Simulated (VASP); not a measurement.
**Mg: single point with PBEsol**

Crystal: Mg.

```
Mg
1.0
     3.11197    0.00000    0.00000
    -1.55599    2.69505    0.00000
     0.00000    0.00000   10.10821
Mg
4
Direct
  0.66667 0.33333 0.75000
  0.00000 0.00000 0.50000
  0.33333 0.66667 0.25000
  0.00000 0.00000 0.00000
```

* Program: VASP 6.6.1
* Task: single point
* Functional: PBEsol
* Potentials or basis: VASP PAW PBE potentials, release 64 (Mg)
* Cutoff: 520 eV
* k mesh: 10 × 10 × 3
* Occupations: fermi-dirac, width 0.05 eV
* Spin: no spin polarisation

The pressure is 2.7 GPa. The band gap on the k mesh is zero (bands 4 and 5 overlap by 1.86 eV).

Stress tensor (GPa, compression positive):
```
2.54 0.00 0.00
0.00 2.54 0.00
0.00 0.00 3.17
```

Levels at points of the mesh, in eV from the Fermi level:
```csv
k point,band 1,band 2,band 3,band 4,band 5,band 6,band 7,band 8,band 9
"(0.00, 0.00, 0.00)",-7.39,-5.92,-5.92,-1.93,-1.34,5.15,5.16,11.33,11.33
"(0.50, 0.00, 0.00)",-2.37,-2.33,-1.28,-1.21,-0.62,-0.56,2.74,2.87,3.53
```

Wall time 19 s on 1 thread of AMD EPYC 7R13 Processor (Zen 3), with other jobs on the host, peak memory 0.17 GiB.

Caveat: the PAW data sets were made with another functional, which shifts forces and pressure a little.
